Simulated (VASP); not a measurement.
Mg4Ge3N, 8 atoms in the cell. The structure is hexagonal, space group P-6m2 (No. 187). The conventional cell has a = 3.739 Å, b = 3.739 Å, c = 10.772 Å, α = 90.00°, β = 90.00°, γ = 120.00°. Within 3.3 Å of Mg (site symmetry 3m) lie 2 Mg at 2.48 to 2.79 Å and 3 N at 2.49 Å and 3 Ge at 2.59 Å. Within 3.4 Å of Mg (site symmetry 3m) lie 6 Ge at 2.55 Å and 2 Mg at 2.71 to 2.79 Å. Within 3.5 Å of Ge (site symmetry -6m2) lie 6 Mg at 2.55 Å and 6 Ge at 3.47 Å. Ge (site symmetry 3m) has 6 Mg at 2.55 to 2.59 Å and 3 N at 3.43 Å and 3 Ge at 3.47 Å within 3.5 Å. N (site symmetry -6m2) has 6 Mg at 2.49 Å within 3.3 Å. The cell was generated, and may not be a known phase.

* Program: VASP 6.6.1
* Task: relaxation of cell and atoms
* Functional: PBE
* Potentials or basis: VASP PAW PBE potentials, release 64 (Mg, Ge_d, N)
* Cutoff: 600 eV
* k mesh: 5 × 5 × 2
* Occupations: gaussian, width 0.2 eV
* Spin: no spin polarisation
* Dipole correction: no
* Further INCAR settings: ALGO = Normal; EDIFF = 1e-07; IBRION = 2; EDIFFG = -0.08; NSW = 36; ISIF = 3

Potentials or basis: VASP PAW PBE potentials, release 64 (Mg, Ge_d, N).

Launch:

```sh
$ cat potpaw_PBE.64/Mg/POTCAR potpaw_PBE.64/Ge_d/POTCAR potpaw_PBE.64/N/POTCAR > POTCAR
$ mpirun -np 1 vasp_std > vasp.out
```

Hardware: 1 thread of Intel(R) Xeon(R) Platinum 8259CL CPU @ 2.50GHz (Skylake/Cascade Lake) (shared host).

Q: Estimate the wall time of this run.

A: Wall time 26 min on 1 thread of Intel(R) Xeon(R) Platinum 8259CL CPU @ 2.50GHz (Skylake/Cascade Lake), on a shared host, peak memory 0.31 GiB. Counts: scf iterations 327, k points 10, ion steps 27.
